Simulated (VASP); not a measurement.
# CaB2H8 (Fddd) in VASP: electric field gradients with r2SCAN

Aim: the electric field gradients of CaB2H8 with r2SCAN.

Everything below comes from runs of VASP 6.6.1. Logs are shortened: lines on timing, memory, paths and dates and some standing lists are left out, and cuts for length are marked.

**1. The cell of the first run**

The structure is orthorhombic, space group Fddd (No. 70). Conventional cell: a = 7.502 Å, b = 8.790 Å, c = 13.178 Å, α = 90.00°, β = 90.00°, γ = 90.00°. Within 3.1 Å of Ca (site symmetry 222) lie 12 H at 2.32 to 2.60 Å and 6 B at 2.91 Å. B (site symmetry 2) has 4 H at 1.22 to 1.23 Å within 1.6 Å. Within 1.7 Å of H (site symmetry 1) lie 1 B at 1.23 Å. H (site symmetry 1) has 1 B at 1.22 Å within 1.6 Å.

**2. Electric field gradients, r2SCAN**

POSCAR

```
CaB2H8
1.0
    0.0000000000      4.3948520000      6.5890680000
    3.7512250000      0.0000000000      6.5890680000
    3.7512250000      4.3948520000      0.0000000000
Ca B H
2 4 16
Direct
    0.7500000000      0.7500000000      0.7500000000
    0.5000000000      0.5000000000      0.5000000000
    0.9707070000      0.9707070000      0.5292930000
    0.5292930000      0.5292930000      0.9707070000
    0.2792930000      0.2792930000      0.7207070000
    0.7207070000      0.7207070000      0.2792930000
    0.0530610000      0.7825450000      0.4467220000
    0.7825450000      0.0530610000      0.7176720000
    0.4467220000      0.7176720000      0.0530610000
    0.7176720000      0.4467220000      0.7825450000
    0.1969390000      0.4674550000      0.8032780000
    0.4674550000      0.1969390000      0.5323280000
    0.8032780000      0.5323280000      0.1969390000
    0.5323280000      0.8032780000      0.4674550000
    0.1227160000      0.3274430000      0.6525650000
    0.3274430000      0.1227160000      0.8972760000
    0.6525650000      0.8972760000      0.1227160000
    0.8972760000      0.6525650000      0.3274430000
    0.1272840000      0.9225570000      0.5974350000
    0.9225570000      0.1272840000      0.3527240000
    0.5974350000      0.3527240000      0.1272840000
    0.3527240000      0.5974350000      0.9225570000
```

INCAR.step1

```
SYSTEM = CaB2H8
PREC     = Accurate       ! precision mode
ENCUT    = 520            ! plane-wave cutoff, eV
ISMEAR   = -1             ! smearing method
SIGMA    = 0.02           ! smearing width, eV
LREAL    = Auto         
LASPH    = .True.         ! aspherical terms in the spheres
NELM     = 100            ! most SCF steps
NBANDS   = 41             ! bands
GGA      = PE             ! functional
ALGO     = Normal         ! electronic algorithm
EDIFF    = 1E-4           ! SCF threshold, eV
LWAVE    = .True.         ! write WAVECAR
LCHARG   = .False.        ! write CHGCAR
```

INCAR.step2

```
SYSTEM = CaB2H8
PREC     = Accurate       ! precision mode
ENCUT    = 520            ! plane-wave cutoff, eV
EDIFF    = 1E-8           ! SCF threshold, eV
ISMEAR   = -1             ! smearing method
SIGMA    = 0.02           ! smearing width, eV
LREAL    = Auto         
LASPH    = .True.         ! aspherical terms in the spheres
NELM     = 100            ! most SCF steps
ALGO     = Normal         ! electronic algorithm
ISIF     = 2              ! what is computed and relaxed
LWAVE    = .False.        ! write WAVECAR
LCHARG   = .False.        ! write CHGCAR
METAGGA  = R2SCAN         ! meta-GGA
LMIXTAU  = .True.       
LEFG     = .True.       
NBANDS   = 41             ! bands
ISTART   = 1
```

KPOINTS

```
Automatic mesh
0
Gamma
  5 5 5
  0 0 0
```

Potentials or basis: VASP PAW PBE potentials, release 64 (Ca_sv, B, H).

Run with:

```sh
$ cat potpaw_PBE.64/Ca_sv/POTCAR potpaw_PBE.64/B/POTCAR potpaw_PBE.64/H/POTCAR > POTCAR
$ cp INCAR.step1 INCAR
$ mpirun -np 1 vasp_std > vasp.out
$ cp INCAR.step2 INCAR
$ mpirun -np 1 vasp_std > vasp.out
```

OUTCAR:

```text
SYSTEM = CaB2H8
   PREC = Accurate
   ENCUT = 520
   EDIFF = 1E-8
   ISMEAR = -1
   LREAL = Auto
   LASPH = .True.
   NELM = 100
   ISIF = 2
   METAGGA = R2SCAN
   ISTART = 1

 ion  position               nearest neighbor table
   1  0.750  0.750  0.750-
   2  0.500  0.500  0.500-
   3  0.971  0.971  0.529-  19 1.22  20 1.22   7 1.23   8 1.23
   4  0.529  0.529  0.971-  21 1.22  22 1.22   9 1.23  10 1.23
   5  0.279  0.279  0.721-  15 1.22  16 1.22  11 1.23  12 1.23
   6  0.721  0.721  0.279-  17 1.22  18 1.22  13 1.23  14 1.23
   7  0.053  0.783  0.447-   3 1.23
   8  0.783  0.053  0.718-   3 1.23
   9  0.447  0.718  0.053-   4 1.23
  10  0.718  0.447  0.783-   4 1.23
  11  0.197  0.467  0.803-   5 1.23
  12  0.467  0.197  0.532-   5 1.23
[... 8 lines left out ...]
  21  0.597  0.353  0.127-   4 1.22
  22  0.353  0.597  0.923-   4 1.22

  LATTYP: Found a face centered orthorhombic cell.
 ALAT       =     7.5024500000
 B/A-ratio  =     1.1715778179
 C/A-ratio  =     1.7565110064

  Lattice vectors:

 A1 = (   0.0000000000,   4.3948520000,   6.5890680000)
 A2 = (   3.7512250000,   0.0000000000,   6.5890680000)
 A3 = (   3.7512250000,   4.3948520000,   0.0000000000)

Analysis of symmetry for initial positions (statically):
=====================================================================
 Subroutine PRICEL returns:
 Original cell was already a primitive cell.

 Routine SETGRP: Setting up the symmetry group for a
 face centered orthorhombic supercell.

 Subroutine GETGRP returns: Found  8 space group operations
 (whereof  4 operations were pure point group operations)
 out of a pool of  8 trial point group operations.

The static configuration has the point symmetry D_2 .
 The point group associated with its full space group is D_2h.

Analysis of symmetry for dynamics (positions and initial velocities):
=====================================================================
 Subroutine PRICEL returns:
 Original cell was already a primitive cell.

 Routine SETGRP: Setting up the symmetry group for a
 face centered orthorhombic supercell.

 Subroutine GETGRP returns: Found  8 space group operations
 (whereof  4 operations were pure point group operations)
 out of a pool of  8 trial point group operations.

The dynamic configuration has the point symmetry D_2 .
 The point group associated with its full space group is D_2h.

 Subroutine INISYM returns: Found  8 space group operations
 (whereof  4 operations are pure point group operations),
 and found     1 'primitive' translations

----------------------------------------------------------------------------------------

                                     Primitive cell

  volume of cell :     217.2558

  direct lattice vectors                    reciprocal lattice vectors
     0.000000000  4.394852000  6.589068000    -0.133289792  0.113769474  0.075883266
     3.751225000  0.000000000  6.589068000     0.133289792 -0.113769474  0.075883266
     3.751225000  4.394852000  0.000000000     0.133289792  0.113769474 -0.075883266

  length of vectors
     7.920261436  7.582051577  5.778097706     0.190965787  0.190965787  0.190965787

  position of ions in fractional coordinates (direct lattice)
     0.750000000  0.750000000  0.750000000
     0.500000000  0.500000000  0.500000000
     0.970707000  0.970707000  0.529293000
     0.529293000  0.529293000  0.970707000
     0.279293000  0.279293000  0.720707000
     0.720707000  0.720707000  0.279293000
[... 14 lines left out ...]
     0.597435000  0.352724000  0.127284000
     0.352724000  0.597435000  0.922557000

  ion indices of the primitive-cell ions
   primitive index   ion index
                 1           1
                 2           2
                 3           3
[... 90 lines left out ...]
   NELM   =    100;   NELMIN=  2; NELMDL=  0     # of ELM steps
   EDIFF  = 0.1E-07   stopping-criterion for ELM
   LREAL  =      T    real-space projection
   EDIFFG = 0.1E-06   stopping-criterion for IOM
   NSW    =      0    number of steps for IOM
   IBRION =     -1    ionic relax: 0-MD 1-quasi-New 2-CG
   NFREE  =      0    steps in history (QN), initial steepest desc. (CG)
   ISIF   =      2    stress and relaxation
   ISYM   =      2    0-nonsym 1-usesym 2-fastsym
   POTIM  = 0.5000    time-step for ionic-motion
   TEBEG  =    0.0;   TEEND  =   0.0 temperature during run
   PSTRESS=    0.0 pullay stress
   NELECT =      48.0000    total number of electrons
   NUPDOWN=      -1.0000    fix difference up-down
   EMIN   =  10.00;   EMAX   =-10.00  energy-range for DOS
   EFERMI =   0.00;   METHOD = LEGACY
   ISMEAR =    -1;   SIGMA  =   0.02  broadening in eV -4-tet -1-fermi 0-gaus
   EFERMI_NEDOS =   21; number of points for ismear=-14 and -15
   IALGO  =     38    algorithm
   IMIX   =      4    mixing-type and parameters
     AMIX     =   0.40;   BMIX     =  1.00
     AMIX_MAG =   1.60;   BMIX_MAG =  1.00
  volume/ion in A,a.u.               =       9.88        66.64
  Fermi-wavevector in a.u.,A,eV,Ry     =   0.989688  1.870238 13.326655  0.979482
  Thomas-Fermi vector in A             =   2.121304
   LORBIT       =      0    0 simple, 1 ext, 2 COOP (PROOUT), +10 PAW based schemes
   METAGGA = R2SCAN    functional components
   LHFCALC =     F    Hartree Fock is set to
   AEXX    =    0.0000 exact exchange contribution
   IVDW    =     0    specifies the selected vdW correction
   LEPSILON=     F    determine dielectric tensor
   LRPA    =     F    only Hartree local field effects (RPA)
 non-spin polarized calculation
  energy-cutoff  :      520.00
  volume of cell :      217.26
 maximum number of plane-waves:      5863
   NGX = 29   NGY = 29   NGZ = 21

 number of electron      48.0000000 magnetization

 Free energy of the ion-electron system (eV)
  ---------------------------------------------------
  ext. energy  EPLUGINS =         0.00000000
  ---------------------------------------------------
  free energy    TOTEN  =      -107.57568561 eV

  energy without entropy =     -107.57568561  energy(sigma->0) =     -107.57568561

 E-fermi :  -2.7984     XC(G=0):  -7.9897

 val. band max:       -3.3501165351   @ k =   0.0000   0.0000   0.0000
 cond. band min:       2.1339973220   @ k =   0.0000   0.0000   0.0000
 fundamental gap:      5.4841138571
 Fermi energy:        -2.7984315466

 k-point     1 :       0.0000    0.0000    0.0000
  band No.  band energies     occupation
      1     -43.1422      2.00000
      2     -43.1398      2.00000
      3     -23.2961      2.00000
      4     -23.2749      2.00000
      5     -23.2648      2.00000
      6     -23.2627      2.00000
[... 925 lines left out ...]
     35       5.4150      0.00000
     36       5.4567      0.00000

 [... further k-points ...]

 [bands above 36 left out]

------------------------ aborting loop because EDIFF is reached ----------------------------------------

  FORCE on cell =-STRESS in cart. coord.  units (eV):
  Direction    XX          YY          ZZ          XY          YZ          ZX
  --------------------------------------------------------------------------------------
  -------------------------------------------------------------------------------------
  Total       -1.8512009     -1.4138829     -1.4823581      0.0000000      0.0000000      0.0000000
  in kB      -13.6518897    -10.4268388    -10.9318173      0.0000000      0.0000000      0.0000000
  external PRESSURE =     -11.6701820 kB  Pullay stress =       0.0000000 kB

 VOLUME and BASIS-vectors are now :
 -----------------------------------------------------------------------------
  energy-cutoff  :      520.00
  volume of cell :      217.26
      direct lattice vectors                 reciprocal lattice vectors
     0.000000000  4.394852000  6.589068000    -0.133289792  0.113769474  0.075883266
     3.751225000  0.000000000  6.589068000     0.133289792 -0.113769474  0.075883266
     3.751225000  4.394852000  0.000000000     0.133289792  0.113769474 -0.075883266

 POSITION                                       TOTAL-FORCE (eV/Angst)
 -----------------------------------------------------------------------------------
      5.62684      6.59228      9.88360         0.000000      0.000000     -0.000000
      3.75122      4.39485      6.58907         0.000000      0.000000     -0.000000
      5.62684      6.59228     12.79211         0.000000      0.000000      0.048682
      5.62684      6.59228      6.97510         0.000000      0.000000     -0.048682
      3.75122      4.39485      3.68056         0.000000      0.000000     -0.048682
      3.75122      4.39485      9.49757         0.000000      0.000000      0.048682
[... 14 lines left out ...]
      1.80062      3.18503      6.26066        -0.002202     -0.072770      0.065322
      5.70183      5.60467      6.26066         0.002202      0.072770      0.065322
 -----------------------------------------------------------------------------------
    total drift:                               -0.000000      0.000000      0.000000

  FREE ENERGIE OF THE ION-ELECTRON SYSTEM (eV)
  ---------------------------------------------------
  free  energy   TOTEN  =      -107.5756856148 eV

  energy  without entropy=     -107.5756856148  energy(sigma->0) =     -107.57568561

 Electric field gradients (V/A^2)
---------------------------------------------------------------------
 ion       V_xx      V_yy      V_zz      V_xy      V_xz      V_yz
---------------------------------------------------------------------
   1      -9.072     5.304     3.769     0.000     0.001     0.001
   2      -9.072     5.304     3.769     0.000     0.001     0.001
   3       2.078    -2.179     0.101    -1.036    -0.000     0.000
   4       2.078    -2.179     0.101     1.036    -0.000     0.000
   5       2.078    -2.179     0.101    -1.036    -0.000     0.000
   6       2.078    -2.179     0.101     1.036    -0.000     0.000
[... 14 lines left out ...]
  21      -8.231     9.350    -1.118     0.814     0.758   -12.983
  22      -8.231     9.350    -1.119     0.812    -0.759    12.982
---------------------------------------------------------------------

 Electric field gradients after diagonalization (V/A^2)
 (convention: |V_zz| > |V_xx| > |V_yy|)
----------------------------------------------------------------------
 ion       V_xx      V_yy      V_zz     asymmetry (V_yy - V_xx)/ V_zz
----------------------------------------------------------------------
   1       5.304     3.769    -9.072       0.169
   2       5.304     3.769    -9.072       0.169
   3       2.316     0.101    -2.418       0.916
   4       2.316     0.101    -2.418       0.916
   5       2.316     0.101    -2.418       0.916
   6       2.316     0.101    -2.418       0.916
[... 14 lines left out ...]
  21     -10.419    -7.697    18.117       0.150
  22     -10.419    -7.696    18.115       0.150
----------------------------------------------------------------------

           NMR quadrupolar parameters

 Cq : quadrupolar parameter    Cq=e*Q*V_zz/h
 eta: asymmetry parameters     (V_yy - V_xx)/ V_zz
 Q  : nuclear electric quadrupole moment in mb (millibarn)
----------------------------------------------------------------------
 ion       Cq(MHz)       eta       Q (mb)
----------------------------------------------------------------------
   1      -0.022       0.169       1.000
   2      -0.022       0.169       1.000
   3      -0.006       0.916       1.000
   4      -0.006       0.916       1.000
   5      -0.006       0.916       1.000
   6      -0.006       0.916       1.000
[... 14 lines left out ...]
  21       0.044       0.150       1.000
  22       0.044       0.150       1.000
----------------------------------------------------------------------
```

It took 36 min on 1 thread of Intel Xeon Platinum 8259CL at 2.50GHz (Skylake/Cascade Lake), shared host; peak memory 0.52 GiB.

Results:

```yaml
Free_energy: -107.5757 eV
Pressure: -1.2 GPa
Largest_force: 0.104 eV/Å
Band_gap_on_the_k_mesh: 5.48 eV
Largest_electric_field_gradient_by_atom: Ca -9.1; B -2.4; H +16.7, +18.1 (each value once) V/Å²
```

Forces on the atoms (eV/Å):
```
Ca   0.000  0.000  0.000
Ca   0.000  0.000  0.000
B    0.000  0.000  0.049
B    0.000  0.000 -0.049
B    0.000  0.000 -0.049
B    0.000  0.000  0.049
H    0.088  0.004  0.057
H   -0.088 -0.004  0.057
H   -0.088  0.004 -0.057
H    0.088 -0.004 -0.057
H   -0.088 -0.004 -0.057
H    0.088  0.004 -0.057
H    0.088 -0.004  0.057
H   -0.088  0.004  0.057
H   -0.002  0.073  0.065
H    0.002 -0.073  0.065
H    0.002  0.073 -0.065
H   -0.002 -0.073 -0.065
H    0.002 -0.073 -0.065
H   -0.002  0.073 -0.065
H   -0.002 -0.073  0.065
H    0.002  0.073  0.065
```

Stress tensor (GPa, compression positive):
```
-1.37  0.00  0.00
 0.00 -1.04  0.00
 0.00  0.00 -1.09
```

Levels at points of the mesh, in eV from the valence-band top:
```tsv
k point	band 20	band 21	band 22	band 23	band 24	band 25	band 26	band 27	band 28	band 29
(0.00, 0.00, 0.00)	-0.68	-0.47	-0.22	-0.21	0.00	5.48	6.16	6.39	6.73	6.73
```

Electric field gradients, principal values (V/Å²):
```
atom   least   middle  greatest (by size)
1 Ca   3.769    5.304              -9.072
2 Ca   3.769    5.304              -9.072
 3 B   0.101    2.316              -2.418
 4 B   0.101    2.316              -2.418
 5 B   0.101    2.316              -2.418
 6 B   0.101    2.316              -2.418
 7 H  -7.093   -9.602              16.695
 8 H  -7.093   -9.603              16.696
 9 H  -7.092   -9.604              16.695
10 H  -7.095   -9.602              16.696
11 H  -7.093   -9.602              16.695
12 H  -7.093   -9.603              16.696
13 H  -7.092   -9.604              16.695
14 H  -7.095   -9.602              16.696
15 H  -7.698  -10.417              18.115
16 H  -7.697  -10.420              18.117
17 H  -7.697  -10.419              18.117
18 H  -7.696  -10.419              18.115
19 H  -7.698  -10.417              18.115
20 H  -7.697  -10.420              18.117
21 H  -7.697  -10.419              18.117
22 H  -7.696  -10.419              18.115
```

Caveat: without QUAD_EFG the Cq values of the log hold for a quadrupole moment of 1 mb, not for the nuclei; the PAW data sets were made with another functional, which shifts forces and pressure a little.
